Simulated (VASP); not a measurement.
# CoPdO2 (P1) in VASP: single point with r2SCAN+U

Aim: the single point of CoPdO2 with r2SCAN+U.

Program: VASP 6.6.1. These are calculated values, not measurements. Logs are shortened: lines on timing, memory, paths and dates and some standing lists are left out, and cuts for length are marked.

### Step 1. The cell of the first run

The typed cell holds 4 atoms: a = 2.909 Å, b = 2.931 Å, c = 6.215 Å, α = 104.22°, β = 104.17°, γ = 59.41°.

### Step 2. Single point, r2SCAN+U, collinear spin

POSCAR reads:

```
CoPdO2
1.0
    1.4361110000      2.5298360000     -0.0132690000
   -1.4577630000      2.5423370000     -0.0136620000
    0.0080400000     -1.7232970000      5.9714560000
Pd Co O
1 1 2
Direct
    0.9161630000      0.0545730000      0.9546330000
    0.4940640000      0.5766840000      0.4864470000
    0.1415860000      0.1885830000      0.3285420000
    0.9939030000      0.8710630000      0.6319980000
```

INCAR.step1 reads:

```
SYSTEM = CoPdO2
  ALGO = Normal
  EDIFF = 1E-5
  ENCUT = 660
  GGA = PE
  GGA_COMPAT = .FALSE.
  ISMEAR = -1
  ISPIN = 2
  LASPH = .TRUE.
  LCHARG = .FALSE.
  LDAU = .TRUE.
  LDAUJ = 0 0 0
  LDAUL = 2 2 -1
  LDAUTYPE = 2
  LDAUU = 0.74 5.21 0
  LMAXMIX = 4
  LREAL = .FALSE.
  LWAVE = .TRUE.
  MAGMOM = -0.01 -0.02 0.02 -0.01
  NBANDS = 36
  NELM = 200
  PREC = Accurate
  SIGMA = 0.0816
```

INCAR.step2 reads:

```
SYSTEM = CoPdO2
  ALGO = Normal
  EDIFF = 1E-6
  ENCUT = 660
  GGA_COMPAT = .FALSE.
  ISIF = 2
  ISMEAR = -1
  ISPIN = 2
  ISTART = 1
  LASPH = .TRUE.
  LCHARG = .TRUE.
  LDAU = .TRUE.
  LDAUJ = 0 0 0
  LDAUL = 2 2 -1
  LDAUPRINT = 1
  LDAUTYPE = 2
  LDAUU = 0.74 5.21 0
  LELF = .TRUE.
  LMAXMIX = 4
  LMIXTAU = .TRUE.
  LORBIT = 11
  LREAL = .FALSE.
  LVHAR = .TRUE.
  LWAVE = .FALSE.
  MAGMOM = -0.01 -0.02 0.02 -0.01
  METAGGA = R2SCAN
  NBANDS = 36
  NELM = 200
  PREC = Accurate
  SIGMA = 0.0816
```

KPOINTS reads:

```
Automatic mesh
0
Gamma
  7 7 3
  0 0.5 0
```

Potentials or basis: VASP PAW PBE potentials, release 64 (Pd_sv_GW, Co_sv, O).

Run with:

```bash
$ cat potpaw_PBE.64/Pd_sv_GW/POTCAR potpaw_PBE.64/Co_sv/POTCAR potpaw_PBE.64/O/POTCAR > POTCAR
$ cp INCAR.step1 INCAR
$ mpirun -np 1 vasp_std > vasp.out
$ cp INCAR.step2 INCAR
$ mpirun -np 1 vasp_std > vasp.out
```

OUTCAR:

```text
SYSTEM = CoPdO2
   EDIFF = 1E-6
   ENCUT = 660
   ISIF = 2
   ISMEAR = -1
   ISPIN = 2
   ISTART = 1
   LASPH = .TRUE.
   LORBIT = 11
   LREAL = .FALSE.
   METAGGA = R2SCAN
   NELM = 200
   PREC = Accurate

 ion  position               nearest neighbor table
   1  0.916  0.055  0.955-   4 1.98   3 2.25
   2  0.494  0.577  0.486-   4 1.63   3 1.86   3 1.93   4 1.98   3 2.00   4 2.10
   3  0.142  0.189  0.329-   2 1.86   2 1.93   2 2.00   1 2.25
   4  0.994  0.871  0.632-   2 1.63   2 1.98   1 1.98   2 2.10

  LATTYP: Found a triclinic cell.
 ALAT       =     8.4712782932
 B/A-ratio  =     0.8761286198
 C/A-ratio  =     0.9045930602
 COS(alpha) =     0.0007945853
 COS(beta)  =     0.5810294855
 COS(gamma) =     0.8092608049

  Lattice vectors:

 A1 = (  -1.4224990000,  -5.8787120000,  -5.9312560000)
 A2 = (   2.9074860000,  -3.3613770000,  -5.9441320000)
 A3 = (  -5.7660960000,  -5.0471710000,   0.0261450000)

Analysis of symmetry for initial positions (statically):
=====================================================================
 Subroutine PRICEL returns:
 Original cell was already a primitive cell.

 Routine SETGRP: Setting up the symmetry group for a
 triclinic supercell.

 Subroutine GETGRP returns: Found  1 space group operations
 (whereof  1 operations were pure point group operations)
 out of a pool of  2 trial point group operations.

The static configuration has the point symmetry C_1 .

Analysis of symmetry for dynamics (positions and initial velocities):
=====================================================================
 Subroutine PRICEL returns:
 Original cell was already a primitive cell.

 Routine SETGRP: Setting up the symmetry group for a
 triclinic supercell.

 Subroutine GETGRP returns: Found  1 space group operations
 (whereof  1 operations were pure point group operations)
 out of a pool of  2 trial point group operations.

The dynamic configuration has the point symmetry C_1 .

Analysis of structural, dynamic, and magnetic symmetry:
=====================================================================
 Subroutine PRICEL returns:
 Original cell was already a primitive cell.

 Routine SETGRP: Setting up the symmetry group for a
 triclinic supercell.

 Subroutine GETGRP returns: Found  1 space group operations
 (whereof  1 operations were pure point group operations)
 out of a pool of  2 trial point group operations.

The overall configuration has the point symmetry C_1 .

 Subroutine INISYM returns: Found  1 space group operations
 (whereof  1 operations are pure point group operations),
 and found     1 'primitive' translations

----------------------------------------------------------------------------------------

                                     Primitive cell

  volume of cell :      43.7572

[... 146 lines left out ...]

spin component  2

  0.7872  0.0009  0.0022 -0.0032  0.0076
  0.0009  0.8474  0.0313 -0.0046 -0.0015
  0.0022  0.0313  0.4906  0.0613 -0.0078
 -0.0032 -0.0046  0.0613  0.8392  0.0027
  0.0076 -0.0015 -0.0078  0.0027  0.7901

 occupancies and eigenvectors

  o =  0.4772  v =  0.0000  0.0000  0.0000  0.0000  0.0000 -0.0091 -0.0849  0.9818 -0.1676  0.0258      0.0000  0.0000  0.0000  0.0000  0.0000  0.0000  0.0000  0.0000  0.0000  0.0000
  o =  0.4773  v = -0.0091 -0.0849  0.9818 -0.1679  0.0261  0.0000  0.0000  0.0000  0.0000  0.0000      0.0000  0.0000  0.0000  0.0000  0.0000  0.0000  0.0000  0.0000  0.0000  0.0000
  o =  0.7809  v =  0.0000  0.0000  0.0000  0.0000  0.0000 -0.7746  0.0350 -0.0275 -0.0397  0.6297      0.0000  0.0000  0.0000  0.0000  0.0000  0.0000  0.0000  0.0000  0.0000  0.0000
  o =  0.7809  v = -0.7743  0.0350 -0.0277 -0.0394  0.6300  0.0000  0.0000  0.0000  0.0000  0.0000      0.0000  0.0000  0.0000  0.0000  0.0000  0.0000  0.0000  0.0000  0.0000  0.0000
  o =  0.7964  v = -0.6312 -0.0192  0.0107 -0.0143 -0.7752  0.0000  0.0000  0.0000  0.0000  0.0000      0.0000  0.0000  0.0000  0.0000  0.0000  0.0000  0.0000  0.0000  0.0000  0.0000
  o =  0.7964  v =  0.0000  0.0000  0.0000  0.0000  0.0000 -0.6309 -0.0191  0.0105 -0.0141 -0.7754      0.0000  0.0000  0.0000  0.0000  0.0000  0.0000  0.0000  0.0000  0.0000  0.0000
  o =  0.8494  v =  0.0000  0.0000  0.0000  0.0000  0.0000  0.0420  0.5915 -0.0841 -0.8000 -0.0354      0.0000  0.0000  0.0000  0.0000  0.0000  0.0000  0.0000  0.0000  0.0000  0.0000
  o =  0.8494  v =  0.0422  0.5715 -0.0885 -0.8140 -0.0347  0.0000  0.0000  0.0000  0.0000  0.0000      0.0000  0.0000  0.0000  0.0000  0.0000  0.0000  0.0000  0.0000  0.0000  0.0000
  o =  0.8506  v =  0.0000  0.0000  0.0000  0.0000  0.0000 -0.0132  0.8008  0.1677  0.5745 -0.0171      0.0000  0.0000  0.0000  0.0000  0.0000  0.0000  0.0000  0.0000  0.0000  0.0000
  o =  0.8507  v = -0.0122  0.8152  0.1657  0.5545 -0.0182  0.0000  0.0000  0.0000  0.0000  0.0000      0.0000  0.0000  0.0000  0.0000  0.0000  0.0000  0.0000  0.0000  0.0000  0.0000

atom =   2  type =  2  l = 2

 onsite density matrix

spin component  1

  0.6855 -0.0186 -0.0228  0.3177  0.0383
 -0.0186  0.4978  0.0029 -0.0166  0.3196
 -0.0228  0.0029  0.9324  0.0295  0.0005
  0.3177 -0.0166  0.0295  0.5291 -0.0247
  0.0383  0.3196  0.0005 -0.0247  0.7054

spin component  2

  0.6848 -0.0217 -0.0212  0.3173  0.0420
 -0.0217  0.5030  0.0091 -0.0205  0.3206
 -0.0212  0.0091  0.9323  0.0282 -0.0042
  0.3173 -0.0205  0.0282  0.5297 -0.0231
  0.0420  0.3206 -0.0042 -0.0231  0.7009

 occupancies and eigenvectors

  o =  0.2457  v =  0.4051  0.6178  0.0311 -0.4635 -0.4882  0.0000  0.0000  0.0000  0.0000  0.0000      0.0000  0.0000  0.0000  0.0000  0.0000  0.0000  0.0000  0.0000  0.0000  0.0000
  o =  0.2463  v =  0.0000  0.0000  0.0000  0.0000  0.0000  0.4083  0.6166  0.0200 -0.4551 -0.4956      0.0000  0.0000  0.0000  0.0000  0.0000  0.0000  0.0000  0.0000  0.0000  0.0000
  o =  0.2946  v =  0.0000  0.0000  0.0000  0.0000  0.0000 -0.4604  0.5181 -0.0531  0.6410 -0.3254      0.0000  0.0000  0.0000  0.0000  0.0000  0.0000  0.0000  0.0000  0.0000  0.0000
  o =  0.2947  v = -0.4620  0.5239 -0.0479  0.6350 -0.3264  0.0000  0.0000  0.0000  0.0000  0.0000      0.0000  0.0000  0.0000  0.0000  0.0000  0.0000  0.0000  0.0000  0.0000  0.0000
  o =  0.9343  v =  0.0000  0.0000  0.0000  0.0000  0.0000 -0.4514 -0.1137  0.8093 -0.2791 -0.2244      0.0000  0.0000  0.0000  0.0000  0.0000  0.0000  0.0000  0.0000  0.0000  0.0000
  o =  0.9344  v = -0.4882 -0.1420  0.7665 -0.3062 -0.2452  0.0000  0.0000  0.0000  0.0000  0.0000      0.0000  0.0000  0.0000  0.0000  0.0000  0.0000  0.0000  0.0000  0.0000  0.0000
  o =  0.9347  v = -0.5312 -0.1785 -0.6396 -0.4376 -0.2920  0.0000  0.0000  0.0000  0.0000  0.0000      0.0000  0.0000  0.0000  0.0000  0.0000  0.0000  0.0000  0.0000  0.0000  0.0000
  o =  0.9347  v =  0.0000  0.0000  0.0000  0.0000  0.0000 -0.5661 -0.1889 -0.5846 -0.4573 -0.3051      0.0000  0.0000  0.0000  0.0000  0.0000  0.0000  0.0000  0.0000  0.0000  0.0000
  o =  0.9407  v =  0.0000  0.0000  0.0000  0.0000  0.0000 -0.3116  0.5502 -0.0058 -0.3083  0.7107      0.0000  0.0000  0.0000  0.0000  0.0000  0.0000  0.0000  0.0000  0.0000  0.0000
  o =  0.9408  v = -0.3191  0.5402  0.0009 -0.3109  0.7140  0.0000  0.0000  0.0000  0.0000  0.0000      0.0000  0.0000  0.0000  0.0000  0.0000  0.0000  0.0000  0.0000  0.0000  0.0000

 number of electron      47.0000010 magnetization       0.0001286

 Free energy of the ion-electron system (eV)
  ---------------------------------------------------
  ext. energy  EPLUGINS =         0.00000000
  ---------------------------------------------------
  free energy    TOTEN  =       -45.48271234 eV

  energy without entropy =      -45.47147785  energy(sigma->0) =      -45.47709509

 E-fermi :   6.5111     XC(G=0): -13.0516

 val. band max:        6.3553345380   @ k =   0.0000   0.3571   0.3333
 cond. band min:       6.6218221077   @ k =  -0.4286  -0.2143   0.3333
 fundamental gap:      0.2664875696
 Fermi energy:         6.5110609292

 spin component 1

 k-point     1 :       0.0000    0.0714   -0.0000
  band No.  band energies     occupation
      1     -92.5114      1.00000
      2     -79.8105      1.00000
      3     -54.5322      1.00000
      4     -54.4203      1.00000
      5     -54.2979      1.00000
      6     -45.0488      1.00000
[... 1817 lines left out ...]
     34      23.2749      0.00000
     35      25.4997      0.00000

 [... further k-points ...]

 [bands above 35 left out]

------------------------ aborting loop because EDIFF is reached ----------------------------------------

  FORCE on cell =-STRESS in cart. coord.  units (eV):
  Direction    XX          YY          ZZ          XY          YZ          ZX
  --------------------------------------------------------------------------------------
  -------------------------------------------------------------------------------------
  Total        1.3831234     -1.0568714      2.0648099      2.9151187     -1.5287600     -5.1435653
  in kB       50.6432516    -38.6974916     75.6032965    106.7374689    -55.9757541   -188.3323444
  external PRESSURE =      29.1830188 kB  Pullay stress =       0.0000000 kB

 VOLUME and BASIS-vectors are now :
 -----------------------------------------------------------------------------
  energy-cutoff  :      660.00
  volume of cell :       43.76
      direct lattice vectors                 reciprocal lattice vectors
     1.436111000  2.529836000 -0.013269000     0.346409177  0.198935252  0.056944134
    -1.457763000  2.542337000 -0.013662000    -0.344718670  0.195985399  0.057023377
     0.008040000 -1.723297000  5.971456000    -0.000018931  0.000890440  0.167720342

 POSITION                                       TOTAL-FORCE (eV/Angst)
 -----------------------------------------------------------------------------------
      1.24383      0.81137      5.68765         1.151740      1.247900      1.943255
     -0.12723      1.87773      2.89036         6.628102      4.192301     -4.009489
     -0.06893      0.27146      1.95742        -0.539034     -1.724346     -1.374220
      0.16263      3.63983      3.74886        -7.240808     -3.715855      3.440453
 -----------------------------------------------------------------------------------
    total drift:                                0.009727     -0.006148      0.006095

  FREE ENERGIE OF THE ION-ELECTRON SYSTEM (eV)
  ---------------------------------------------------
  free  energy   TOTEN  =       -45.4827123425 eV

  energy  without entropy=      -45.4714778460  energy(sigma->0) =      -45.47709509

 total charge

# of ion       s       p       d       f       tot
--------------------------------------------------
    1        2.125   6.039   7.458   0.014  15.636
    2        2.217   6.157   6.670   0.000  15.044
    3        1.560   3.469   0.000   0.000   5.029
    4        1.566   3.559   0.000   0.000   5.125
--------------------------------------------------
tot          7.469  19.225  14.127   0.014  40.834

 magnetization (x)

# of ion       s       p       d       f       tot
--------------------------------------------------
    1       -0.000   0.000   0.000   0.000   0.000
    2       -0.000   0.000  -0.000   0.000  -0.000
    3       -0.000  -0.000   0.000   0.000  -0.000
    4        0.000   0.001   0.000   0.000   0.001
--------------------------------------------------
tot         -0.000   0.000  -0.000   0.000   0.000
```

It took 21 min on 1 thread of Intel Xeon 6975P-C (Granite Rapids), shared host; peak memory 0.46 GiB.

What came out:

| Quantity | Value |
| --- | --- |
| Free energy | -45.4827 eV |
| Pressure | 2.9 GPa |
| Largest force | 8.836 eV/Å |
| Net moment | 0.00 μB per cell |
| Valence electrons inside the program's atomic spheres | Pd 15.64; Co 15.04; O 5.03, 5.12 |

Forces on the atoms (eV/Å):
```
Pd   1.152  1.248  1.943
Co   6.628  4.192 -4.009
O   -0.539 -1.724 -1.374
O   -7.241 -3.716  3.440
```

Eigenvalues of the final occupation matrices:
| site | spin | trace | eigenvalues |
| --- | --- | --- | --- |
| site 1 d | 1 | 3.75 | 0.48 0.78 0.80 0.85 0.85 |
| site 1 d | 2 | 3.75 | 0.48 0.78 0.80 0.85 0.85 |
| site 2 d | 1 | 3.35 | 0.25 0.29 0.93 0.93 0.94 |
| site 2 d | 2 | 3.35 | 0.25 0.29 0.93 0.93 0.94 |

Caveat: the k points lie up to 0.36 Å⁻¹ apart; the PAW data sets were made with another functional, which shifts forces and pressure a little.
